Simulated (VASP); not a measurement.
# TiN (Fm-3m) in VASP: notebook

Runs on TiN. Level: PBE. Tasks: single point, relaxation of cell and atoms.

Program: VASP 6.6.1. These are calculated values, not measurements. Logs are shortened: lines on timing, memory, paths and dates and some standing lists are left out, and cuts for length are marked.

## (1) The cell of the first run

Symmetry: Fm-3m, No. 225, cubic system. Conventional cell: a = 4.247 Å, b = 4.247 Å, c = 4.247 Å, α = 90.00°, β = 90.00°, γ = 90.00°. Within 2.8 Å of Ti (site symmetry m-3m) lie 6 N at 2.12 Å. Within 2.8 Å of N (site symmetry m-3m) lie 6 Ti at 2.12 Å.

## (2) Single point, PBE

The input, INCAR:

```
SYSTEM = TiN
ALGO = Normal
EDIFF = 1E-6
ENCUT = 600
GGA = PE
GGA_COMPAT = .FALSE.
ISIF = 2
ISMEAR = 1
LASPH = .TRUE.
LCHARG = .TRUE.
LELF = .TRUE.
LREAL = .FALSE.
LVHAR = .TRUE.
LWAVE = .FALSE.
NBANDS = 16
NELM = 120
PREC = Accurate
SIGMA = 0.1
```

The input, KPOINTS:

```
k-points
0
G
  16 16 16
  0 0 0
```

The input, POSCAR:

```
TiN
1.0
    0.0000000000      2.1232936715      2.1232936715
    2.1232936715      0.0000000000      2.1232936715
    2.1232936715      2.1232936715      0.0000000000
Ti N
1 1
Direct
    0.0000000000      0.0000000000      0.0000000000
    0.5000000000      0.5000000000      0.5000000000
```

Potentials or basis: VASP PAW PBE potentials, release 64 (Ti_sv, N).

The run is started by

```sh
$ cat potpaw_PBE.64/Ti_sv/POTCAR potpaw_PBE.64/N/POTCAR > POTCAR
$ mpirun -np 1 vasp_std > vasp.out
```

OUTCAR:

```text
SYSTEM = TiN
   EDIFF = 1E-6
   ENCUT = 600
   GGA = PE
   ISIF = 2
   ISMEAR = 1
   LASPH = .TRUE.
   LREAL = .FALSE.
   NELM = 120
   PREC = Accurate

 ion  position               nearest neighbor table
   1  0.000  0.000  0.000-   2 2.12   2 2.12   2 2.12   2 2.12   2 2.12   2 2.12
   2  0.500  0.500  0.500-   1 2.12   1 2.12   1 2.12   1 2.12   1 2.12   1 2.12

  LATTYP: Found a face centered cubic cell.
 ALAT       =     4.2465873430

  Lattice vectors:

 A1 = (   0.0000000000,   2.1232936715,   2.1232936715)
 A2 = (   2.1232936715,   0.0000000000,   2.1232936715)
 A3 = (   2.1232936715,   2.1232936715,   0.0000000000)

Analysis of symmetry for initial positions (statically):
=====================================================================
 Subroutine PRICEL returns:
 Original cell was already a primitive cell.

 Routine SETGRP: Setting up the symmetry group for a
 face centered cubic supercell.

 Subroutine GETGRP returns: Found 48 space group operations
 (whereof 48 operations were pure point group operations)
 out of a pool of 48 trial point group operations.

The static configuration has the point symmetry O_h .

Analysis of symmetry for dynamics (positions and initial velocities):
=====================================================================
 Subroutine PRICEL returns:
 Original cell was already a primitive cell.

 Routine SETGRP: Setting up the symmetry group for a
 face centered cubic supercell.

 Subroutine GETGRP returns: Found 48 space group operations
 (whereof 48 operations were pure point group operations)
 out of a pool of 48 trial point group operations.

The dynamic configuration has the point symmetry O_h .

 Subroutine INISYM returns: Found 48 space group operations
 (whereof 48 operations are pure point group operations),
 and found     1 'primitive' translations

----------------------------------------------------------------------------------------

                                     Primitive cell

  volume of cell :      19.1452

  direct lattice vectors                    reciprocal lattice vectors
     0.000000000  2.123293671  2.123293671    -0.235483206  0.235483206  0.235483206
     2.123293671  0.000000000  2.123293671     0.235483206 -0.235483206  0.235483206
     2.123293671  2.123293671  0.000000000     0.235483206  0.235483206 -0.235483206

  length of vectors
     3.002790707  3.002790707  3.002790707     0.407868876  0.407868876  0.407868876

  position of ions in fractional coordinates (direct lattice)
     0.000000000  0.000000000  0.000000000
     0.500000000  0.500000000  0.500000000

  ion indices of the primitive-cell ions
   primitive index   ion index
                 1           1
                 2           2

----------------------------------------------------------------------------------------

 KPOINTS: k-points

Automatic generation of k-mesh.
 Grid dimensions read from file:
 generate k-points for:   16   16   16

 Generating k-lattice:

  Cartesian coordinates                     Fractional coordinates (reciprocal lattice)
    -0.014717700  0.014717700  0.014717700     0.062500000  0.000000000  0.000000000
     0.014717700 -0.014717700  0.014717700     0.000000000  0.062500000  0.000000000
     0.014717700  0.014717700 -0.014717700     0.000000000  0.000000000  0.062500000

  Length of vectors
     0.025491805  0.025491805  0.025491805

  Shift w.r.t. Gamma in fractional coordinates (k-lattice)
     0.000000000  0.000000000  0.000000000

 Subroutine IBZKPT returns following result:
 ===========================================

 Found    145 irreducible k-points:

 Following reciprocal coordinates:
            Coordinates               Weight
  0.000000  0.000000  0.000000      1.000000
  0.062500  0.000000  0.000000      8.000000
  0.125000  0.000000  0.000000      8.000000
  0.187500  0.000000  0.000000      8.000000
  0.250000  0.000000  0.000000      8.000000
  0.312500  0.000000  0.000000      8.000000
[... 16 lines left out ...]
 -0.125000  0.062500  0.000000     24.000000
 -0.062500  0.062500  0.000000     12.000000
 [... further k-points ...]
   k-points           NKPTS =    145   k-points in BZ     NKDIM =    145   number of bands    NBANDS=     16
   number of dos      NEDOS =    301   number of ions     NIONS =      2
   total plane-waves  NPLWV =  13824
   dimension x,y,z NGX =    24 NGY =   24 NGZ =   24
   dimension x,y,z NGXF=    48 NGYF=   48 NGZF=   48
   ions per type =               1   1
   NGX,Y,Z   is equivalent  to a cutoff of  13.29, 13.29, 13.29 a.u.
   NGXF,Y,Z  is equivalent  to a cutoff of  26.57, 26.57, 26.57 a.u.
 SYSTEM =  TiN
   PREC   = accura    normal or accurate (medium, high low for compatibility)
   ISTART =      0    job   : 0-new  1-cont  2-samecut
   ICHARG =      2    charge: 1-file 2-atom 10-const
   ISPIN  =      1    spin polarized calculation?
   LNONCOLLINEAR =      F non collinear calculations
   LSORBIT =      F    spin-orbit coupling
   LASPH  =      T    aspherical Exc in radial PAW
   ENCUT  =  600.0 eV  44.10 Ry    6.64 a.u.   6.00  6.00  6.00*2*pi/ulx,y,z
   NELM   =    120;   NELMIN=  2; NELMDL= -5     # of ELM steps
   EDIFF  = 0.1E-05   stopping-criterion for ELM
   LREAL  =      F    real-space projection
   EDIFFG = 0.1E-04   stopping-criterion for IOM
   NSW    =      0    number of steps for IOM
   IBRION =     -1    ionic relax: 0-MD 1-quasi-New 2-CG
   NFREE  =      0    steps in history (QN), initial steepest desc. (CG)
   ISIF   =      2    stress and relaxation
   ISYM   =      2    0-nonsym 1-usesym 2-fastsym
   POTIM  = 0.5000    time-step for ionic-motion
   TEBEG  =    0.0;   TEEND  =   0.0 temperature during run
   PSTRESS=    0.0 pullay stress
   NELECT =      17.0000    total number of electrons
   NUPDOWN=      -1.0000    fix difference up-down
   EMIN   =  10.00;   EMAX   =-10.00  energy-range for DOS
   EFERMI =   0.00;   METHOD = LEGACY
   ISMEAR =     1;   SIGMA  =   0.10  broadening in eV -4-tet -1-fermi 0-gaus
   EFERMI_NEDOS =   21; number of points for ismear=-14 and -15
   IALGO  =     38    algorithm
   IMIX   =      4    mixing-type and parameters
     AMIX     =   0.40;   BMIX     =  1.00
     AMIX_MAG =   1.60;   BMIX_MAG =  1.00
  volume/ion in A,a.u.               =       9.57        64.60
  Fermi-wavevector in a.u.,A,eV,Ry     =   1.573516  2.973513 33.687366  2.475952
  Thomas-Fermi vector in A             =   2.674788
   LORBIT       =      0    0 simple, 1 ext, 2 COOP (PROOUT), +10 PAW based schemes
   GGA     = PE    functional components
   LHFCALC =     F    Hartree Fock is set to
   AEXX    =    0.0000 exact exchange contribution
   IVDW    =     0    specifies the selected vdW correction
   LEPSILON=     F    determine dielectric tensor
   LRPA    =     F    only Hartree local field effects (RPA)
 non-spin polarized calculation
 Methfessel and Paxton  Order N= 1 SIGMA  =   0.10
  energy-cutoff  :      600.00
  volume of cell :       19.15
 maximum number of plane-waves:       652
   NGX = 11   NGY = 11   NGZ = 11

 number of electron      17.0000002 magnetization

 Free energy of the ion-electron system (eV)
  ---------------------------------------------------
  ext. energy  EPLUGINS =         0.00000000
  ---------------------------------------------------
  free energy    TOTEN  =       -19.63792029 eV

  energy without entropy =      -19.63658016  energy(sigma->0) =      -19.63747358

 E-fermi :  11.4138     XC(G=0): -13.0011

 val. band max:       11.4108701465   @ k =   0.4375   0.1875   0.0625
 cond. band min:      11.4143450510   @ k =   0.3750   0.1250   0.0000
 fundamental gap:      0.0034749044
 Fermi energy:        11.4138126015

 k-point     1 :       0.0000    0.0000    0.0000
  band No.  band energies     occupation
      1     -46.4750      2.00000
      2     -22.4574      2.00000
      3     -22.4574      2.00000
      4     -22.4574      2.00000
      5      -5.6788      2.00000
      6       9.3629      2.00000
[... 8 lines left out ...]
     15      24.5653      0.00000
     16      31.0975      0.00000

 k-point     2 :       0.0625    0.0000    0.0000
  band No.  band energies     occupation
      1     -46.4714      2.00000
      2     -22.4828      2.00000
      3     -22.4596      2.00000
      4     -22.4596      2.00000
      5      -5.6031      2.00000
      6       8.9165      2.00000
[... 8 lines left out ...]
     15      24.6222      0.00000
     16      30.9950      0.00000

 k-point     3 :       0.1250    0.0000    0.0000
  band No.  band energies     occupation
      1     -46.4612      2.00000
      2     -22.5545      2.00000
      3     -22.4656      2.00000
      4     -22.4656      2.00000
      5      -5.3832      2.00000
      6       7.9952      2.00000
[... 8 lines left out ...]
     15      24.6820      0.00000
     16      30.6314      0.00000

 k-point     4 :       0.1875    0.0000    0.0000
  band No.  band energies     occupation
      1     -46.4458      2.00000
      2     -22.6603      2.00000
      3     -22.4746      2.00000
      4     -22.4746      2.00000
      5      -5.0405      2.00000
      6       6.9341      2.00000
[... 8 lines left out ...]
     15      24.5445      0.00000
     16      29.9130      0.00000
[... 324 lines left out ...]
 k-point    22 :      -0.1875    0.0625    0.0000
  band No.  band energies     occupation
      1     -46.4374      2.00000
      2     -22.7044      2.00000
      3     -22.5020      2.00000
      4     -22.4698      2.00000
      5      -4.8587      2.00000
      6       6.4343      2.00000
[... 8 lines left out ...]
     15      24.4666      0.00000
     16      28.7841      0.00000

 k-point    23 :      -0.1250    0.0625    0.0000
  band No.  band energies     occupation
      1     -46.4537      2.00000
      2     -22.5963      2.00000
      3     -22.4879      2.00000
      4     -22.4621      2.00000
      5      -5.2240      2.00000
      6       7.4086      2.00000
[... 8 lines left out ...]
     15      24.6859      0.00000
     16      29.6267      0.00000

 k-point    24 :      -0.0625    0.0625    0.0000
  band No.  band energies     occupation
      1     -46.4656      2.00000
      2     -22.5180      2.00000
      3     -22.4730      2.00000
      4     -22.4585      2.00000
      5      -5.4806      2.00000
      6       8.2961      2.00000
[... 8 lines left out ...]
     15      24.6878      0.00000
     16      30.3866      0.00000

 [... further k-points ...]

------------------------ aborting loop because EDIFF is reached ----------------------------------------

  FORCE on cell =-STRESS in cart. coord.  units (eV):
  Direction    XX          YY          ZZ          XY          YZ          ZX
  --------------------------------------------------------------------------------------
  -------------------------------------------------------------------------------------
  Total        0.0450147      0.0450147      0.0450147      0.0000000      0.0000000      0.0000000
  in kB        3.7670804      3.7670804      3.7670804      0.0000000      0.0000000      0.0000000
  external PRESSURE =       3.7670804 kB  Pullay stress =       0.0000000 kB

 VOLUME and BASIS-vectors are now :
 -----------------------------------------------------------------------------
  energy-cutoff  :      600.00
  volume of cell :       19.15
      direct lattice vectors                 reciprocal lattice vectors
     0.000000000  2.123293671  2.123293671    -0.235483206  0.235483206  0.235483206
     2.123293671  0.000000000  2.123293671     0.235483206 -0.235483206  0.235483206
     2.123293671  2.123293671  0.000000000     0.235483206  0.235483206 -0.235483206

 POSITION                                       TOTAL-FORCE (eV/Angst)
 -----------------------------------------------------------------------------------
      0.00000      0.00000      0.00000        -0.000000     -0.000000      0.000000
      2.12329      2.12329      2.12329         0.000000      0.000000     -0.000000
 -----------------------------------------------------------------------------------
    total drift:                                0.000000     -0.000000     -0.000000

  FREE ENERGIE OF THE ION-ELECTRON SYSTEM (eV)
  ---------------------------------------------------
  free  energy   TOTEN  =       -19.6379202912 eV

  energy  without entropy=      -19.6365801639  energy(sigma->0) =      -19.63747358
```

It took 46 s on 1 thread of Intel Xeon (Emerald Rapids), shared host; peak memory 0.18 GiB.

What came out:

```
Free energy            : -19.6379 eV
Pressure               : 0.4 GPa
Band gap on the k mesh : zero (an odd number of electrons rules out a gap without spin polarisation)
```

Caveat: an odd number of electrons without spin polarisation forces a metal; a magnetic or distorted state may lie lower.

## (3) Relaxation of cell and atoms, PBE

This run uses another cell than the first one, of 9.54 Å³/atom.

The input, INCAR:

```
SYSTEM = TiN
PREC = Accurate
ENCUT = 600
EDIFF = 1E-7
ISMEAR = 1
SIGMA = 0.1
LREAL = .FALSE.
LASPH = .TRUE.
NELM = 120
ALGO = Normal
ISIF = 3
LWAVE = .FALSE.
LCHARG = .FALSE.
GGA = PE
IBRION = 2
NSW = 80
EDIFFG = -0.005
GGA_COMPAT = .FALSE.
NELMIN = 4
```

The input, KPOINTS:

```
Automatic mesh
0
G
  16 16 16
  0 0 0
```

The input, POSCAR:

```
TiN
1.0
    0.0000000000      2.1206235000      2.1206235000
    2.1206235000      0.0000000000      2.1206235000
    2.1206235000      2.1206235000      0.0000000000
Ti N
1 1
Direct
    0.0000000000      0.0000000000      0.0000000000
    0.5000000000      0.5000000000      0.5000000000
```

Potentials or basis: VASP PAW PBE potentials, release 64 (Ti_sv, N).

The run is started by

```sh
$ cat potpaw_PBE.64/Ti_sv/POTCAR potpaw_PBE.64/N/POTCAR > POTCAR
$ mpirun -np 1 vasp_std > vasp.out
```

OUTCAR:

```text
SYSTEM = TiN
   PREC = Accurate
   ENCUT = 600
   EDIFF = 1E-7
   ISMEAR = 1
   LREAL = .FALSE.
   LASPH = .TRUE.
   NELM = 120
   ISIF = 3
   GGA = PE
   IBRION = 2
   NSW = 80
   EDIFFG = -0.005
   NELMIN = 4

 ion  position               nearest neighbor table
   1  0.000  0.000  0.000-   2 2.12   2 2.12   2 2.12   2 2.12   2 2.12   2 2.12
   2  0.500  0.500  0.500-   1 2.12   1 2.12   1 2.12   1 2.12   1 2.12   1 2.12

  LATTYP: Found a face centered cubic cell.
 ALAT       =     4.2412470000

  Lattice vectors:

 A1 = (   0.0000000000,   2.1206235000,   2.1206235000)
 A2 = (   2.1206235000,   0.0000000000,   2.1206235000)
 A3 = (   2.1206235000,   2.1206235000,   0.0000000000)

Analysis of symmetry for initial positions (statically):
=====================================================================
 Subroutine PRICEL returns:
[... 268 lines left out ...]
      6       9.3458      2.00000
      7       9.3458      2.00000
      8       9.3458      2.00000
      9      10.7718      2.00000
     10      10.7718      2.00000
     11      10.7718      2.00000
     12      11.9543     -0.00000
[... 331 lines left out ...]
 k-point    24 :      -0.0625    0.0625    0.0000
  band No.  band energies     occupation
      1     -46.4872      2.00000
      2     -22.5401      2.00000
      3     -22.4954      2.00000
      4     -22.4810      2.00000
      5      -5.4914      2.00000
      6       8.2803      2.00000
      7       8.5101      2.00000
      8       8.8214      2.00000
      9      10.8876      2.00000
     10      11.1724      2.00736
     11      11.2833      2.06635
     12      12.3856     -0.00000

 [... further k-points ...]

------------------------ aborting loop because EDIFF is reached ----------------------------------------

  FORCE on cell =-STRESS in cart. coord.  units (eV):
  Direction    XX          YY          ZZ          XY          YZ          ZX
  --------------------------------------------------------------------------------------
  -------------------------------------------------------------------------------------
  Total       -0.0002998     -0.0002998     -0.0002998     -0.0000000     -0.0000000      0.0000000
  in kB       -0.0250576     -0.0250576     -0.0250576     -0.0000000     -0.0000000      0.0000000
  external PRESSURE =      -0.0250576 kB  Pullay stress =       0.0000000 kB
[... 17 lines left out ...]
  FREE ENERGIE OF THE ION-ELECTRON SYSTEM (eV)
  ---------------------------------------------------
  free  energy   TOTEN  =       -19.6378199332 eV

  energy  without entropy=      -19.6364816956  energy(sigma->0) =      -19.63737385

 reached required accuracy - stopping structural energy minimisation
```

Run time: 2.1 min. Hardware: 1 thread of Intel Xeon (Emerald Rapids), shared host; peak memory 0.17 GiB.

Results:

```
Free energy                           : -19.6378 eV
Relaxed volume                        : 9.59 Å³/atom
Relaxed cell                          : a = 3.004 Å, b = 3.004 Å, c = 3.004 Å, α = 60.00°, β = 60.00°, γ = 60.00°
Space group after relaxing (to 0.1 Å) : Fm-3m (No. 225)
Energy gained by relaxing             : 0.2 meV/atom
Ionic steps                           : 3
Pressure after relaxing               : 0.0 GPa
Band gap on the k mesh                : zero (an odd number of electrons rules out a gap without spin polarisation)
```

Step by step:
```tsv
step	energy change (eV)	largest force (eV/Å)	pressure (GPa)	volume (Å³)
1	0.0000	0.0000	1.45	19.07
2	0.0004	0.0000	-1.95	19.31
3	-0.0004	0.0000	0.00	19.17
```

Final structure:
```
CELL_PARAMETERS angstrom
0.00000 2.12429 2.12429
2.12429 0.00000 2.12429
2.12429 2.12429 0.00000
ATOMIC_POSITIONS crystal
Ti 0.00000 0.00000 0.00000
N 0.50000 0.50000 0.50000
```

Caveat: an odd number of electrons without spin polarisation forces a metal; a magnetic or distorted state may lie lower.
